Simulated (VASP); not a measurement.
# Ti2WN3 (P-62m) in VASP: further runs

Ti2WN3 is run at these levels: PBE; tasks: single point.

Program: VASP 6.6.1. These are calculated values, not measurements. Logs are shortened: lines on timing, memory, paths and dates and some standing lists are left out, and cuts for length are marked.

## (1) The cell of the first run

The structure is hexagonal, space group P-62m (No. 189). Conventional cell: a = 4.981 Å, b = 4.981 Å, c = 2.767 Å, α = 90.00°, β = 90.00°, γ = 120.00°. Within 2.9 Å of Ti (site symmetry -6) lie 6 N at 2.17 Å and 5 Ti at 2.77 to 2.88 Å and 3 W at 2.88 Å. W (site symmetry -62m) has 6 N at 2.14 Å and 2 W at 2.77 Å and 6 Ti at 2.88 Å within 2.9 Å. N (site symmetry m2m) has 2 W at 2.14 Å and 4 Ti at 2.17 Å and 8 N at 2.77 to 2.90 Å within 2.9 Å.

## (2) Single point, PBE

Input file INCAR:

```
PREC = Accurate
ENCUT = 600
EDIFF = 1E-6
ISMEAR = 0
SIGMA = 0.1
LREAL = F
LASPH = T
NELM = 120
ALGO = Normal
ISIF = 2
LWAVE = F
LCHARG = F
GGA = PE
NBANDS = 36
GGA_COMPAT = F
```

Input file KPOINTS:

```
Automatic mesh
0
Gamma
  12 12 14
```

Input file POSCAR:

```
Ti2WN3
1.0
    4.9809888014      0.0000000000      0.0000000000
   -2.4904944007      4.3136628380      0.0000000000
    0.0000000000      0.0000000000      2.7674297472
Ti W N
2 1 3
Direct
    0.6666666667      0.3333333333      0.5000000000
    0.3333333333      0.6666666667      0.5000000000
    0.0000000000      0.0000000000      0.5000000000
    0.6719275499      0.0000000000      0.0000000000
    0.3280724501      0.3280724501      0.0000000000
    0.0000000000      0.6719275499      0.0000000000
```

Potentials or basis: VASP PAW PBE potentials, release 64 (Ti_sv, W_sv, N).

Launch:

```console
$ cat potpaw_PBE.64/Ti_sv/POTCAR potpaw_PBE.64/W_sv/POTCAR potpaw_PBE.64/N/POTCAR > POTCAR
$ mpirun -np 1 vasp_std > vasp.out
```

OUTCAR:

```text
PREC = Accurate
   ENCUT = 600
   EDIFF = 1E-6
   ISMEAR = 0
   LREAL = F
   LASPH = T
   NELM = 120
   ISIF = 2
   GGA = PE

 ion  position               nearest neighbor table
   1  0.667  0.333  0.500-   4 2.17   4 2.17   6 2.17   6 2.17   5 2.17   5 2.17   3 2.88   2 2.88
                             2 2.88   3 2.88   3 2.88   2 2.88
   2  0.333  0.667  0.500-   6 2.17   6 2.17   4 2.17   4 2.17   5 2.17   5 2.17   3 2.88   1 2.88
                             1 2.88   3 2.88   3 2.88   1 2.88
   3  0.000  0.000  0.500-   4 2.14   4 2.14   6 2.14   5 2.14   5 2.14   6 2.14   1 2.88   2 2.88
                             1 2.88   2 2.88   1 2.88   2 2.88
   4  0.672  0.000  0.000-   3 2.14   3 2.14   1 2.17   1 2.17   2 2.17   2 2.17
   5  0.328  0.328  0.000-   3 2.14   3 2.14   1 2.17   1 2.17   2 2.17   2 2.17
   6  0.000  0.672  0.000-   3 2.14   3 2.14   2 2.17   2 2.17   1 2.17   1 2.17

  LATTYP: Found a hexagonal cell.
 ALAT       =     4.9809888014
 C/A-ratio  =     0.5555984680

  Lattice vectors:

 A1 = (   4.9809888014,   0.0000000000,   0.0000000000)
 A2 = (  -2.4904944007,   4.3136628380,   0.0000000000)
 A3 = (   0.0000000000,   0.0000000000,   2.7674297472)

Analysis of symmetry for initial positions (statically):
=====================================================================
 Subroutine PRICEL returns:
 Original cell was already a primitive cell.

 Routine SETGRP: Setting up the symmetry group for a
 hexagonal supercell.

 Subroutine GETGRP returns: Found 12 space group operations
 (whereof 12 operations were pure point group operations)
 out of a pool of 24 trial point group operations.

The static configuration has the point symmetry D_3h.

Analysis of symmetry for dynamics (positions and initial velocities):
=====================================================================
 Subroutine PRICEL returns:
 Original cell was already a primitive cell.

 Routine SETGRP: Setting up the symmetry group for a
 hexagonal supercell.

 Subroutine GETGRP returns: Found 12 space group operations
 (whereof 12 operations were pure point group operations)
 out of a pool of 24 trial point group operations.

The dynamic configuration has the point symmetry D_3h.

 Subroutine INISYM returns: Found 12 space group operations
 (whereof 12 operations are pure point group operations),
 and found     1 'primitive' translations

----------------------------------------------------------------------------------------

                                     Primitive cell

  volume of cell :      59.4618

  direct lattice vectors                    reciprocal lattice vectors
     4.980988801  0.000000000  0.000000000     0.200763350  0.115910774  0.000000000
    -2.490494401  4.313662838  0.000000000     0.000000000  0.231821549  0.000000000
     0.000000000  0.000000000  2.767429747     0.000000000  0.000000000  0.361346119

  length of vectors
     4.980988801  4.980988801  2.767429747     0.231821549  0.231821549  0.361346119

  position of ions in fractional coordinates (direct lattice)
     0.666666667  0.333333333  0.500000000
     0.333333333  0.666666667  0.500000000
     0.000000000  0.000000000  0.500000000
     0.671927550  0.000000000  0.000000000
     0.328072450  0.328072450  0.000000000
     0.000000000  0.671927550  0.000000000

  ion indices of the primitive-cell ions
   primitive index   ion index
                 1           1
                 2           2
                 3           3
                 4           4
                 5           5
                 6           6

----------------------------------------------------------------------------------------

 KPOINTS: Automatic mesh

Automatic generation of k-mesh.
 Grid dimensions read from file:
 generate k-points for:   12   12   14

 Generating k-lattice:

  Cartesian coordinates                     Fractional coordinates (reciprocal lattice)
     0.016730279  0.009659231  0.000000000     0.083333333  0.000000000  0.000000000
     0.000000000  0.019318462  0.000000000     0.000000000  0.083333333  0.000000000
     0.000000000  0.000000000  0.025810437     0.000000000  0.000000000  0.071428571

  Length of vectors
     0.019318462  0.019318462  0.025810437

  Shift w.r.t. Gamma in fractional coordinates (k-lattice)
     0.000000000  0.000000000  0.000000000

 Subroutine IBZKPT returns following result:
 ===========================================

 Found    152 irreducible k-points:

 Following reciprocal coordinates:
            Coordinates               Weight
  0.000000  0.000000  0.000000      1.000000
  0.083333  0.000000  0.000000      6.000000
  0.166667 -0.000000  0.000000      6.000000
  0.250000  0.000000  0.000000      6.000000
  0.333333  0.000000  0.000000      6.000000
  0.416667 -0.000000  0.000000      6.000000
[... 16 lines left out ...]
  0.250000  0.000000  0.071429     12.000000
  0.333333  0.000000  0.071429     12.000000
 [... further k-points ...]
[... 55 lines left out ...]
   NGX = 19   NGY = 19   NGZ = 11

 number of electron      53.0000000 magnetization

 Free energy of the ion-electron system (eV)
  ---------------------------------------------------
  ext. energy  EPLUGINS =         0.00000000
  ---------------------------------------------------
  free energy    TOTEN  =       -60.54199867 eV

  energy without entropy =      -60.52241377  energy(sigma->0) =      -60.53220622

 E-fermi :  10.5566     XC(G=0): -13.2410

 val. band max:       10.5476745814   @ k =   0.1667  -0.0000   0.2143
 cond. band min:      10.5604500850   @ k =   0.2500   0.0000   0.2857
 fundamental gap:      0.0127755036
 Fermi energy:        10.5566067382

 k-point     1 :       0.0000    0.0000    0.0000
  band No.  band energies     occupation
      1     -63.9354      2.00000
      2     -46.0946      2.00000
      3     -46.0170      2.00000
      4     -28.1936      2.00000
      5     -28.1936      2.00000
      6     -27.9057      2.00000
[... 28 lines left out ...]
     35      13.7699      0.00000
     36      14.4460      0.00000

 k-point     2 :       0.0833    0.0000    0.0000
  band No.  band energies     occupation
      1     -63.9354      2.00000
      2     -46.0935      2.00000
      3     -46.0182      2.00000
      4     -28.1938      2.00000
      5     -28.1932      2.00000
      6     -27.9057      2.00000
[... 28 lines left out ...]
     35      13.8592      0.00000
     36      14.3697      0.00000

 k-point     3 :       0.1667   -0.0000    0.0000
  band No.  band energies     occupation
      1     -63.9354      2.00000
      2     -46.0902      2.00000
      3     -46.0216      2.00000
      4     -28.1944      2.00000
      5     -28.1920      2.00000
      6     -27.9056      2.00000
[... 28 lines left out ...]
     35      14.0383      0.00000
     36      14.1498      0.00000

 k-point     4 :       0.2500    0.0000    0.0000
  band No.  band energies     occupation
      1     -63.9354      2.00000
      2     -46.0850      2.00000
      3     -46.0270      2.00000
      4     -28.1953      2.00000
      5     -28.1903      2.00000
      6     -27.9055      2.00000
[... 28 lines left out ...]
     35      14.2224      0.00000
     36      14.3351      0.00000

 k-point     5 :       0.3333    0.0000    0.0000
  band No.  band energies     occupation
      1     -63.9354      2.00000
      2     -46.0786      2.00000
      3     -46.0336      2.00000
      4     -28.1962      2.00000
      5     -28.1886      2.00000
      6     -27.9054      2.00000
[... 655 lines left out ...]
 k-point    22 :       0.1667   -0.0000    0.0714
  band No.  band energies     occupation
      1     -63.9326      2.00000
      2     -46.0863      2.00000
      3     -46.0180      2.00000
      4     -28.1883      2.00000
      5     -28.1859      2.00000
      6     -27.9523      2.00000
[... 28 lines left out ...]
     35      13.9489      0.00000
     36      14.5133      0.00000

 k-point    23 :       0.2500    0.0000    0.0714
  band No.  band energies     occupation
      1     -63.9326      2.00000
      2     -46.0812      2.00000
      3     -46.0234      2.00000
      4     -28.1892      2.00000
      5     -28.1842      2.00000
      6     -27.9522      2.00000
[... 28 lines left out ...]
     35      14.2826      0.00000
     36      14.4284      0.00000

 k-point    24 :       0.3333    0.0000    0.0714
  band No.  band energies     occupation
      1     -63.9326      2.00000
      2     -46.0748      2.00000
      3     -46.0299      2.00000
      4     -28.1900      2.00000
      5     -28.1825      2.00000
      6     -27.9521      2.00000
[... 28 lines left out ...]
     35      14.4198      0.00000
     36      14.5339      0.00000

 [... further k-points ...]

------------------------ aborting loop because EDIFF is reached ----------------------------------------

  FORCE on cell =-STRESS in cart. coord.  units (eV):
  Direction    XX          YY          ZZ          XY          YZ          ZX
  --------------------------------------------------------------------------------------
  -------------------------------------------------------------------------------------
  Total        0.2093634      0.2093634      0.3438507      0.0000000     -0.0000000      0.0000000
  in kB        5.6412181      5.6412181      9.2649294      0.0000000     -0.0000000      0.0000000
  external PRESSURE =       6.8491218 kB  Pullay stress =       0.0000000 kB

 VOLUME and BASIS-vectors are now :
 -----------------------------------------------------------------------------
  energy-cutoff  :      600.00
  volume of cell :       59.46
      direct lattice vectors                 reciprocal lattice vectors
     4.980988801  0.000000000  0.000000000     0.200763350  0.115910774  0.000000000
    -2.490494401  4.313662838  0.000000000     0.000000000  0.231821549  0.000000000
     0.000000000  0.000000000  2.767429747     0.000000000  0.000000000  0.361346119

 POSITION                                       TOTAL-FORCE (eV/Angst)
 -----------------------------------------------------------------------------------
      2.49049      1.43789      1.38371        -0.000000      0.000000     -0.000000
     -0.00000      2.87578      1.38371        -0.000000      0.000000     -0.000000
      0.00000      0.00000      1.38371        -0.000000      0.000000     -0.000000
      3.34686      0.00000      0.00000        -0.038033      0.000000      0.000000
      0.81706      1.41519      0.00000         0.019017      0.032938     -0.000000
     -1.67343      2.89847      0.00000         0.019017     -0.032938     -0.000000
 -----------------------------------------------------------------------------------
    total drift:                               -0.000000     -0.000000      0.000000

  FREE ENERGIE OF THE ION-ELECTRON SYSTEM (eV)
  ---------------------------------------------------
  free  energy   TOTEN  =       -60.5419986668 eV

  energy  without entropy=      -60.5224137666  energy(sigma->0) =      -60.53220622
```

It took 8 min on 1 thread of Oxide Virtual Turin-like, shared host; peak memory 0.42 GiB.

What came out:

```
Free energy            : -60.5420 eV
Pressure               : 0.7 GPa
Largest force          : 0.038 eV/Å
Band gap on the k mesh : zero (an odd number of electrons rules out a gap without spin polarisation)
```

Forces on the atoms (eV/Å):
```
Ti   0.000  0.000  0.000
Ti   0.000  0.000  0.000
W    0.000  0.000  0.000
N   -0.038  0.000  0.000
N    0.019  0.033  0.000
N    0.019 -0.033  0.000
```

Caveat: spin-orbit coupling is left out, which moves the levels of the heavy elements; an odd number of electrons without spin polarisation forces a metal; a magnetic or distorted state may lie lower.

## (3) Single point, PBE, collinear spin

Input file INCAR:

```
  PREC = Accurate
  ENCUT = 600
  EDIFF = 1E-6
  ISMEAR = 0
  SIGMA = 0.1
  LREAL = False
  LASPH = True
  NELM = 200
  ALGO = Normal
  ISIF = 2
  LWAVE = False
  LCHARG = True
  ISPIN = 2
  MAGMOM = 1 1 0 0 0 0
  LORBIT = 11
  LMAXMIX = 4
  GGA = PE
  LELF = True
  LVHAR = True
  NBANDS = 40
  GGA_COMPAT = False
```

Input file KPOINTS:

```
Automatic mesh
0
Gamma
  6 6 6
```

Input file POSCAR:

```
Ti2WN3
1.0
    4.9791189610      0.0000000027      0.0000000000
   -2.4895594828      4.3120435073      0.0000000000
    0.0000000000      0.0000000000      2.7695932031
Ti W N
2 1 3
Direct
    0.6666666667      0.3333333333      0.5000000000
    0.3333333333      0.6666666667      0.5000000000
    0.0000000000      0.0000000000      0.5000000000
    0.6718740263      0.0000000000      0.0000000000
    0.3281259737      0.3281259737      0.0000000000
    0.0000000000      0.6718740263      0.0000000000
```

Potentials or basis: VASP PAW PBE potentials, release 64 (Ti_sv, W_sv, N).

Launch:

```console
$ cat potpaw_PBE.64/Ti_sv/POTCAR potpaw_PBE.64/W_sv/POTCAR potpaw_PBE.64/N/POTCAR > POTCAR
$ mpirun -np 1 vasp_std > vasp.out
```

It took 4.9 min on 1 thread of Oxide Virtual Turin-like, shared host; peak memory 0.27 GiB.

Results (log left out):

```
Free energy                                           : -60.5386 eV
Pressure                                              : 0.7 GPa
Largest force                                         : 0.040 eV/Å
Net moment                                            : 0.00 μB per cell
Valence electrons inside the program's atomic spheres : Ti 10.40; W 12.11; N 3.72
```

Forces in eV/Å, atoms in the order of the input:
```
Ti   0.000  0.000  0.000
Ti   0.000  0.000  0.000
W    0.000  0.000  0.000
N   -0.040  0.000  0.000
N    0.020  0.034  0.000
N    0.020 -0.034  0.000
```

Stress tensor (GPa, compression positive):
```
0.60 0.00 0.00
0.00 0.60 0.00
0.00 0.00 0.96
```

Levels at points of the mesh, in eV from the Fermi level:
Spin up:
```tsv
k point	band 23	band 24	band 25	band 26	band 27	band 28	band 29	band 30
(0.00, 0.00, 0.00)	-3.44	-2.66	-1.65	0.91	0.91	1.52	1.52	1.82
(0.50, 0.00, 0.00)	-2.70	-2.35	-2.13	-1.53	-0.71	2.34	2.41	2.51
(0.00, 0.00, 0.50)	-2.48	-2.48	-0.13	-0.13	0.87	0.87	3.03	3.44
(0.50, 0.00, 0.50)	-3.14	-3.07	-1.02	-0.39	0.34	2.44	2.54	3.39
```
Spin down:
| k point | band 22 | band 23 | band 24 | band 25 | band 26 | band 27 | band 28 | band 29 | band 30 | band 31 |
| --- | --- | --- | --- | --- | --- | --- | --- | --- | --- | --- |
| (0.00, 0.00, 0.00) | -3.44 | -3.44 | -2.66 | -1.65 | 0.91 | 0.91 | 1.52 | 1.52 | 1.82 | 2.06 |
| (0.50, 0.00, 0.00) | -2.88 | -2.70 | -2.35 | -2.13 | -1.53 | -0.71 | 2.34 | 2.41 | 2.51 | 2.64 |
| (0.00, 0.00, 0.50) | -2.85 | -2.48 | -2.48 | -0.13 | -0.13 | 0.87 | 0.87 | 3.03 | 3.44 | 3.44 |
| (0.50, 0.00, 0.50) | -4.26 | -3.14 | -3.07 | -1.02 | -0.39 | 0.34 | 2.44 | 2.54 | 3.39 | 3.50 |

Caveat: the k points lie up to 0.38 Å⁻¹ apart; spin-orbit coupling is left out, which moves the levels of the heavy elements.

## (4) Single point, PBE, collinear spin

This run uses another cell than the first one, of 12.79 Å³/atom.

Input file INCAR:

```
SYSTEM = Ti2WN3
PREC     = Accurate       ! precision mode
ENCUT    = 600            ! plane-wave cutoff, eV
EDIFF    = 1E-6           ! SCF threshold, eV
ISMEAR   = 0              ! smearing method
SIGMA    = 0.1            ! smearing width, eV
LREAL    = .FALSE.        ! projectors in reciprocal space
LASPH    = .TRUE.         ! aspherical terms in the spheres
NELM     = 200            ! most SCF steps
ALGO     = Normal         ! electronic algorithm
ISIF     = 2              ! what is computed and relaxed
LWAVE    = .FALSE.        ! write WAVECAR
LCHARG   = .TRUE.         ! write CHGCAR
ISPIN    = 2              ! spin polarisation
MAGMOM   = 1 1 0 0 0 0    ! initial moments
LORBIT   = 11             ! projections on sites
LMAXMIX  = 4              ! l up to which the mixer works
GGA      = PE             ! functional
LELF     = .TRUE.         ! ELF
LVHAR    = .TRUE.       
NBANDS   = 40             ! bands
GGA_COMPAT= .FALSE.
```

Input file KPOINTS:

```
Automatic mesh
0
G
  6 6 6
  0 0 0
```

Input file POSCAR:

```
Ti2WN3
1.0
    5.3909815900      0.0000000000      0.0000000000
   -2.6954908000      4.6687270100      0.0000000000
    0.0000000000      0.0000000000      3.0478655000
Ti W N
2 1 3
Direct
    0.6666666700      0.3333333300      0.5000000000
    0.3333333300      0.6666666700      0.5000000000
    0.0000000000      0.0000000000      0.5000000000
    0.6666666700      0.0000000000      0.0000000000
    0.3333333300      0.3333333300      0.0000000000
    0.0000000000      0.6666666700      0.0000000000
```

Launch:

```console
$ cat potpaw_PBE.64/Ti_sv/POTCAR potpaw_PBE.64/W_sv/POTCAR potpaw_PBE.64/N/POTCAR > POTCAR
$ mpirun -np 1 vasp_std > vasp.out
```

It took 7.7 min on 1 thread of Oxide Virtual Turin-like, shared host; peak memory 0.33 GiB.

It converged, with:

```yaml
Free_energy: -57.4420 eV
Pressure: -45.2 GPa
Largest_force: 0.864 eV/Å
Net_moment: 0.04 μB per cell
Valence_electrons_inside_the_program's_atomic_spheres: Ti 10.03; W 11.59; N 3.54
```

Forces on the atoms (eV/Å):
```
Ti   0.000  0.000  0.000
Ti   0.000  0.000  0.000
W    0.000  0.000  0.000
N    0.864  0.000  0.000
N   -0.432 -0.749  0.000
N   -0.432  0.749  0.000
```

Stress tensor (GPa, compression positive):
```
-40.12   0.00   0.00
  0.00 -40.12   0.00
  0.00   0.00 -55.40
```

Levels at points of the mesh, in eV from the Fermi level:
Spin up:
| k point | band 24 | band 25 | band 26 | band 27 | band 28 | band 29 | band 30 | band 31 |
| --- | --- | --- | --- | --- | --- | --- | --- | --- |
| (0.00, 0.00, 0.00) | -1.95 | -1.41 | 0.75 | 0.75 | 1.12 | 1.12 | 1.45 | 1.74 |
| (0.50, 0.00, 0.00) | -1.65 | -1.57 | -1.04 | -0.39 | 1.61 | 1.67 | 1.78 | 1.88 |
| (0.00, 0.00, 0.50) | -1.69 | -0.08 | -0.08 | 0.69 | 0.69 | 2.08 | 2.49 | 2.49 |
| (0.50, 0.00, 0.50) | -2.32 | -0.76 | -0.25 | 0.10 | 1.77 | 1.89 | 2.37 | 2.47 |
Spin down:
| k point | band 24 | band 25 | band 26 | band 27 | band 28 | band 29 | band 30 | band 31 |
| --- | --- | --- | --- | --- | --- | --- | --- | --- |
| (0.00, 0.00, 0.00) | -1.94 | -1.41 | 0.76 | 0.76 | 1.12 | 1.12 | 1.45 | 1.75 |
| (0.50, 0.00, 0.00) | -1.64 | -1.57 | -1.03 | -0.38 | 1.62 | 1.68 | 1.79 | 1.89 |
| (0.00, 0.00, 0.50) | -1.69 | -0.06 | -0.06 | 0.71 | 0.71 | 2.09 | 2.50 | 2.50 |
| (0.50, 0.00, 0.50) | -2.32 | -0.74 | -0.23 | 0.12 | 1.78 | 1.90 | 2.37 | 2.47 |

Caveat: the stress differs along the axes, from -55 to -40 GPa; spin-orbit coupling is left out, which moves the levels of the heavy elements.

## (5) Overview

| spin | cell | k mesh | gap on the mesh (eV) | pressure (GPa) | moment (μB) | largest force (eV/Å) |
| --- | --- | --- | --- | --- | --- | --- |
| off | a = 4.981, b = 4.981, c = 2.767 Å, angles 90.0, 90.0, 120.0°, 6 atoms, atomic positions A | 12 × 12 × 14 | none | 0.7 | - | 0.04 |
| collinear | a = 4.979, b = 4.979, c = 2.770 Å, angles 90.0, 90.0, 120.0°, 6 atoms, atomic positions A | 6 × 6 × 6 | none | 0.7 | 0.00 | 0.04 |
| collinear | a = 5.391, b = 5.391, c = 3.048 Å, angles 90.0, 90.0, 120.0°, 6 atoms, atomic positions B | 6 × 6 × 6 | none | -45.2 | 0.04 | 0.86 |

Alike in all rows: task single point; level PBE; potentials or basis VASP PAW PBE potentials, release 64 (Ti_sv, W_sv, N); cutoff (eV) 600; smearing gaussian 0.1 eV.

Caveats: some runs use coarse meshes; spin-orbit coupling is left out, which moves the levels of the heavy elements; an odd number of electrons without spin polarisation forces a metal (at least some runs); a magnetic or distorted state may lie lower (at least some runs); the stress differs along the axes, from -55 to -40 GPa (at least some runs).

Absolute energies hang on the potentials; compare differences alone.

The gap in the log of VASP goes by the Fermi energy; the results here count the filled bands.